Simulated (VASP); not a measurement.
# Ga2Te2O (R-3m) in VASP: single point with PBE

Aim: the single point of Ga2Te2O with PBE.

Everything below comes from runs of VASP 6.6.1. Logs are shortened: lines on timing, memory, paths and dates and some standing lists are left out, and cuts for length are marked.

## 1. The cell of the first run

Symmetry: R-3m, No. 166, trigonal system. The conventional cell has a = 3.701 Å, b = 3.701 Å, c = 28.909 Å, α = 90.00°, β = 90.00°, γ = 120.00°. Ga (site symmetry 3m) has 3 O at 2.48 Å and 3 Te at 2.70 Å and 3 Ga at 3.29 Å within 3.3 Å. Te (site symmetry 3m) has 3 Ga at 2.70 Å and 3 O at 3.60 Å and 6 Te at 3.70 Å within 3.8 Å. O (site symmetry -3m) has 6 Ga at 2.48 Å within 3.3 Å.

## 2. Single point, PBE

Contents of INCAR:

```
PREC = Accurate ; ENCUT = 600
EDIFF = 1E-6 ; ISMEAR = 0
SIGMA = 0.15 ; LREAL = F
LASPH = T ; NELM = 120
ALGO = Normal ; ISIF = 2
LWAVE = F ; LCHARG = F
GGA = PE ; NBANDS = 30
GGA_COMPAT = F
```

Contents of KPOINTS:

```
Automatic mesh
0
Gamma
  4 4 4
```

Contents of POSCAR:

```
Ga2Te2O
1.0
    1.8505433281      1.0684116886      9.6364435267
   -1.8505433281      1.0684116886      9.6364435267
    0.0000000000     -2.1368233772      9.6364435267
Ga Te O
2 2 1
Direct
    0.6234645172      0.6234645172      0.6234645172
    0.3765354828      0.3765354828      0.3765354828
    0.7667470179      0.7667470179      0.7667470179
    0.2332529821      0.2332529821      0.2332529821
    0.0000000000      0.0000000000      0.0000000000
```

Potentials or basis: VASP PAW PBE potentials, release 64 (Ga_d, Te, O).

On the command line:

```
$ cat potpaw_PBE.64/Ga_d/POTCAR potpaw_PBE.64/Te/POTCAR potpaw_PBE.64/O/POTCAR > POTCAR
$ mpirun -np 1 vasp_std > vasp.out
```

OUTCAR:

```text
PREC = Accurate
   ENCUT = 600
   EDIFF = 1E-6
   ISMEAR = 0
   LREAL = F
   LASPH = T
   NELM = 120
   ISIF = 2
   GGA = PE

 ion  position               nearest neighbor table
   1  0.623  0.623  0.623-   4 2.70   4 2.70   4 2.70
   2  0.377  0.377  0.377-   3 2.70   3 2.70   3 2.70
   3  0.767  0.767  0.767-   2 2.70   2 2.70   2 2.70
   4  0.233  0.233  0.233-   1 2.70   1 2.70   1 2.70
   5  0.000  0.000  0.000-

  LATTYP: Found a trigonal (rhomboedric) cell.
 ALAT       =     9.8705145757
 COS(alpha) =     0.9297010362

  Lattice vectors:

 A1 = (   1.8505433281,   1.0684116886,   9.6364435267)
 A2 = (  -1.8505433281,   1.0684116886,   9.6364435267)
 A3 = (   0.0000000000,  -2.1368233772,   9.6364435267)

Analysis of symmetry for initial positions (statically):
=====================================================================
 Subroutine PRICEL returns:
 Original cell was already a primitive cell.

 Routine SETGRP: Setting up the symmetry group for a
 trigonal (rhombohedral) supercell.

 Subroutine GETGRP returns: Found 12 space group operations
 (whereof 12 operations were pure point group operations)
 out of a pool of 12 trial point group operations.

The static configuration has the point symmetry D_3d.

Analysis of symmetry for dynamics (positions and initial velocities):
=====================================================================
 Subroutine PRICEL returns:
 Original cell was already a primitive cell.

 Routine SETGRP: Setting up the symmetry group for a
 trigonal (rhombohedral) supercell.

 Subroutine GETGRP returns: Found 12 space group operations
 (whereof 12 operations were pure point group operations)
 out of a pool of 12 trial point group operations.

The dynamic configuration has the point symmetry D_3d.

 Subroutine INISYM returns: Found 12 space group operations
 (whereof 12 operations are pure point group operations),
 and found     1 'primitive' translations

----------------------------------------------------------------------------------------

                                     Primitive cell

  volume of cell :     114.3157

  direct lattice vectors                    reciprocal lattice vectors
     1.850543328  1.068411689  9.636443527     0.270190918  0.155994799  0.034590908
    -1.850543328  1.068411689  9.636443527    -0.270190918  0.155994799  0.034590908
     0.000000000 -2.136823377  9.636443527     0.000000000 -0.311989598  0.034590908

  length of vectors
     9.870514576  9.870514576  9.870514576     0.313901322  0.313901322  0.313901322

  position of ions in fractional coordinates (direct lattice)
     0.623464517  0.623464517  0.623464517
     0.376535483  0.376535483  0.376535483
     0.766747018  0.766747018  0.766747018
     0.233252982  0.233252982  0.233252982
     0.000000000  0.000000000  0.000000000

  ion indices of the primitive-cell ions
   primitive index   ion index
                 1           1
                 2           2
                 3           3
                 4           4
                 5           5

----------------------------------------------------------------------------------------

 KPOINTS: Automatic mesh

Automatic generation of k-mesh.
 Grid dimensions read from file:
 generate k-points for:    4    4    4

 Generating k-lattice:

  Cartesian coordinates                     Fractional coordinates (reciprocal lattice)
     0.067547729  0.038998700  0.008647727     0.250000000  0.000000000 -0.000000000
    -0.067547729  0.038998700  0.008647727     0.000000000  0.250000000 -0.000000000
     0.000000000 -0.077997400  0.008647727    -0.000000000 -0.000000000  0.250000000

  Length of vectors
     0.078475331  0.078475331  0.078475331

  Shift w.r.t. Gamma in fractional coordinates (k-lattice)
     0.000000000  0.000000000  0.000000000

 Subroutine IBZKPT returns following result:
 ===========================================

 Found     13 irreducible k-points:

 Following reciprocal coordinates:
            Coordinates               Weight
  0.000000  0.000000  0.000000      1.000000
  0.250000 -0.000000 -0.000000      6.000000
  0.500000 -0.000000 -0.000000      3.000000
  0.250000  0.250000 -0.000000      6.000000
  0.500000  0.250000 -0.000000     12.000000
 -0.250000  0.250000  0.000000      6.000000
  0.500000  0.500000 -0.000000      3.000000
  0.250000  0.250000  0.250000      2.000000
  0.500000  0.250000  0.250000      6.000000
 -0.250000  0.250000  0.250000      6.000000
  0.500000  0.500000  0.250000      6.000000
 -0.250000  0.500000  0.250000      6.000000
  0.500000  0.500000  0.500000      1.000000
   k-points           NKPTS =     13   k-points in BZ     NKDIM =     13   number of bands    NBANDS=     30
   number of dos      NEDOS =    301   number of ions     NIONS =      5
   total plane-waves  NPLWV = 512000
   dimension x,y,z NGX =    80 NGY =   80 NGZ =   80
   dimension x,y,z NGXF=   160 NGYF=  160 NGZF=  160
   ions per type =               2   2   1
   NGX,Y,Z   is equivalent  to a cutoff of  13.47, 13.47, 13.47 a.u.
   NGXF,Y,Z  is equivalent  to a cutoff of  26.95, 26.95, 26.95 a.u.
 SYSTEM =  unknown system
   PREC   = accura    normal or accurate (medium, high low for compatibility)
   ISTART =      0    job   : 0-new  1-cont  2-samecut
   ICHARG =      2    charge: 1-file 2-atom 10-const
   ISPIN  =      1    spin polarized calculation?
   LNONCOLLINEAR =      F non collinear calculations
   LSORBIT =      F    spin-orbit coupling
   LASPH  =      T    aspherical Exc in radial PAW
   ENCUT  =  600.0 eV  44.10 Ry    6.64 a.u.  19.71 19.71 19.71*2*pi/ulx,y,z
   NELM   =    120;   NELMIN=  2; NELMDL= -5     # of ELM steps
   EDIFF  = 0.1E-05   stopping-criterion for ELM
   LREAL  =      F    real-space projection
   EDIFFG = 0.1E-04   stopping-criterion for IOM
   NSW    =      0    number of steps for IOM
   IBRION =     -1    ionic relax: 0-MD 1-quasi-New 2-CG
   NFREE  =      0    steps in history (QN), initial steepest desc. (CG)
   ISIF   =      2    stress and relaxation
   ISYM   =      2    0-nonsym 1-usesym 2-fastsym
   POTIM  = 0.5000    time-step for ionic-motion
   TEBEG  =    0.0;   TEEND  =   0.0 temperature during run
   PSTRESS=    0.0 pullay stress
   NELECT =      44.0000    total number of electrons
   NUPDOWN=      -1.0000    fix difference up-down
   EMIN   =  10.00;   EMAX   =-10.00  energy-range for DOS
   EFERMI =   0.00;   METHOD = LEGACY
   ISMEAR =     0;   SIGMA  =   0.15  broadening in eV -4-tet -1-fermi 0-gaus
   EFERMI_NEDOS =   21; number of points for ismear=-14 and -15
   IALGO  =     38    algorithm
   IMIX   =      4    mixing-type and parameters
     AMIX     =   0.40;   BMIX     =  1.00
     AMIX_MAG =   1.60;   BMIX_MAG =  1.00
  volume/ion in A,a.u.               =      22.86       154.29
  Fermi-wavevector in a.u.,A,eV,Ry     =   1.190850  2.250380 19.294747  1.418124
  Thomas-Fermi vector in A             =   2.326925
   LORBIT       =      0    0 simple, 1 ext, 2 COOP (PROOUT), +10 PAW based schemes
   GGA     = PE    functional components
   LHFCALC =     F    Hartree Fock is set to
   AEXX    =    0.0000 exact exchange contribution
   IVDW    =     0    specifies the selected vdW correction
   LEPSILON=     F    determine dielectric tensor
   LRPA    =     F    only Hartree local field effects (RPA)
 non-spin polarized calculation
 Gauss-broadening in eV      SIGMA  =   0.15
  energy-cutoff  :      600.00
  volume of cell :      114.32
 maximum number of plane-waves:      3861
 NGX is ok and might be reduce to    80

 number of electron      44.0000000 magnetization

 Free energy of the ion-electron system (eV)
  ---------------------------------------------------
  ext. energy  EPLUGINS =         0.00000000
  ---------------------------------------------------
  free energy    TOTEN  =       -18.09069489 eV

  energy without entropy =      -18.07581024  energy(sigma->0) =      -18.08325257

 E-fermi :   5.3584     XC(G=0):  -9.7213

 val. band max:        5.2166514708   @ k =   0.5000   0.2500   0.2500
 cond. band min:       5.4994687087   @ k =   0.2500   0.2500  -0.0000
 fundamental gap:      0.2828172380
 Fermi energy:         5.3584347206

 k-point     1 :       0.0000    0.0000    0.0000
  band No.  band energies     occupation
      1     -12.7810      2.00000
      2      -9.9124      2.00000
      3      -9.9054      2.00000
      4      -9.9054      2.00000
      5      -9.8975      2.00000
      6      -9.8975      2.00000
[... 22 lines left out ...]
     29      11.2111      0.00000
     30      11.2111      0.00000

 k-point     2 :       0.2500   -0.0000   -0.0000
  band No.  band energies     occupation
      1     -12.6696      2.00000
      2      -9.9290      2.00000
      3      -9.9156      2.00000
      4      -9.8997      2.00000
      5      -9.8965      2.00000
      6      -9.8793      2.00000
[... 22 lines left out ...]
     29      11.3811      0.00000
     30      11.5702      0.00000

 k-point     3 :       0.5000   -0.0000   -0.0000
  band No.  band energies     occupation
      1     -12.5638      2.00000
      2      -9.9484      2.00000
      3      -9.9264      2.00000
      4      -9.9131      2.00000
      5      -9.8753      2.00000
      6      -9.8639      2.00000
[... 22 lines left out ...]
     29      10.9852      0.00000
     30      11.4318      0.00000

 k-point     4 :       0.2500    0.2500   -0.0000
  band No.  band energies     occupation
      1     -12.6696      2.00000
      2      -9.9291      2.00000
      3      -9.9156      2.00000
      4      -9.8997      2.00000
      5      -9.8964      2.00000
      6      -9.8793      2.00000
[... 253 lines left out ...]
     29      11.3818      0.00000
     30      11.8365      0.00000

 k-point    12 :      -0.2500    0.5000    0.2500
  band No.  band energies     occupation
      1     -12.5651      2.00000
      2      -9.9669      2.00000
      3      -9.9367      2.00000
      4      -9.8932      2.00000
      5      -9.8911      2.00000
      6      -9.8694      2.00000
[... 22 lines left out ...]
     29      11.2963      0.00000
     30      12.2580      0.00000

 k-point    13 :       0.5000    0.5000    0.5000
  band No.  band energies     occupation
      1     -12.7809      2.00000
      2      -9.9125      2.00000
      3      -9.9054      2.00000
      4      -9.9054      2.00000
      5      -9.8975      2.00000
      6      -9.8975      2.00000
[... 22 lines left out ...]
     29      11.1232      0.00000
     30      11.1232      0.00000

------------------------ aborting loop because EDIFF is reached ----------------------------------------

  FORCE on cell =-STRESS in cart. coord.  units (eV):
  Direction    XX          YY          ZZ          XY          YZ          ZX
  --------------------------------------------------------------------------------------
  -------------------------------------------------------------------------------------
  Total        0.0886696      0.0886696      0.2293140      0.0000000      0.0000000     -0.0000000
  in kB        1.2427377      1.2427377      3.2139208      0.0000000      0.0000000     -0.0000000
  external PRESSURE =       1.8997987 kB  Pullay stress =       0.0000000 kB

 VOLUME and BASIS-vectors are now :
 -----------------------------------------------------------------------------
  energy-cutoff  :      600.00
  volume of cell :      114.32
      direct lattice vectors                 reciprocal lattice vectors
     1.850543328  1.068411689  9.636443527     0.270190918  0.155994799  0.034590908
    -1.850543328  1.068411689  9.636443527    -0.270190918  0.155994799  0.034590908
     0.000000000 -2.136823377  9.636443527     0.000000000 -0.311989598  0.034590908

 POSITION                                       TOTAL-FORCE (eV/Angst)
 -----------------------------------------------------------------------------------
      0.00000      0.00000     18.02394         0.000000      0.000000     -0.053184
      0.00000      0.00000     10.88539         0.000000     -0.000000      0.053184
      0.00000      0.00000     22.16614         0.000000      0.000000     -0.019923
      0.00000      0.00000      6.74319         0.000000      0.000000      0.019923
      0.00000      0.00000      0.00000         0.000000      0.000000      0.000000
 -----------------------------------------------------------------------------------
    total drift:                               -0.000000     -0.000000     -0.000000

  FREE ENERGIE OF THE ION-ELECTRON SYSTEM (eV)
  ---------------------------------------------------
  free  energy   TOTEN  =       -18.0906948937 eV

  energy  without entropy=      -18.0758102414  energy(sigma->0) =      -18.08325257
```

Run time: 7.4 min. Hardware: 1 thread of Intel Xeon 8481C, shared host; peak memory 0.9 GiB.

What came out:

```
Free energy            : -18.0907 eV
Pressure               : 0.2 GPa
Largest force          : 0.053 eV/Å
Band gap on the k mesh : zero (bands 22 and 23 overlap by 1.52 eV)
```

Forces in eV/Å, atoms in the order of the input:
```
Ga   0.000  0.000 -0.053
Ga   0.000  0.000  0.053
Te   0.000  0.000 -0.020
Te   0.000  0.000  0.020
O    0.000  0.000  0.000
```

Stress tensor (GPa, compression positive):
```
0.12 0.00 0.00
0.00 0.12 0.00
0.00 0.00 0.32
```

Levels at points of the mesh, in eV from the Fermi level:
```tsv
k point	band 20	band 21	band 22	band 23	band 24	band 25
(0.00, 0.00, 0.00)	0.55	0.55	0.72	0.72	2.92	3.83
(0.50, 0.00, 0.00)	-1.43	-1.22	-1.14	-0.67	0.90	3.11
(0.50, 0.50, 0.00)	-1.53	-1.14	-1.02	-0.80	0.69	3.44
(0.50, 0.50, 0.50)	0.60	0.60	0.66	0.66	2.00	4.16
```

Caveat: the k points lie up to 0.49 Å⁻¹ apart, too coarse for converged energies and pressures of a metal; spin-orbit coupling is left out, which moves the levels of the heavy elements.

The gap in the log of VASP goes by the Fermi energy; the results here count the filled bands.